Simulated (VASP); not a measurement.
Here is a VASP 6.6.1 calculation.

The input INCAR:

```
SYSTEM = Ni
ALGO = Normal
EDIFF = 1E-6
ENCUT = 600
GGA = PE
GGA_COMPAT = .False.
ISIF = 2
ISMEAR = 0
ISPIN = 2
LASPH = .True.
LCHARG = .False.
LMAXMIX = 4
LORBIT = 11
LREAL = .False.
LWAVE = .False.
MAGMOM = 1.84
NBANDS = 15
NELM = 200
NUPDOWN = 1.84
PREC = Accurate
SIGMA = 0.1
```

Contents of KPOINTS:

```
k-points
0
Gamma
  11 11 11
  0 0 0
```

Contents of POSCAR:

```
Ni
1.0
    0.0000000000      1.7728000000      1.7728000000
    1.7728000000      0.0000000000      1.7728000000
    1.7728000000      1.7728000000      0.0000000000
Ni
1
Direct
    0.0000000000      0.0000000000      0.0000000000
```

Potentials or basis: VASP PAW PBE potentials, release 64 (Ni).

The run is started by

```sh
$ cat potpaw_PBE.64/Ni/POTCAR > POTCAR
$ mpirun -np 1 vasp_std > vasp.out
```

What does it give for the pressure?

15.2 GPa.

Caveat: the cell stands under pressure; the total moment is fixed, so each spin has its own Fermi level and the state may be an excited one.

The PBE single point behind this needed 18 s (wall time) on one MPI rank of Intel Xeon 8481C. The host was shared with other jobs, which can slow a run.
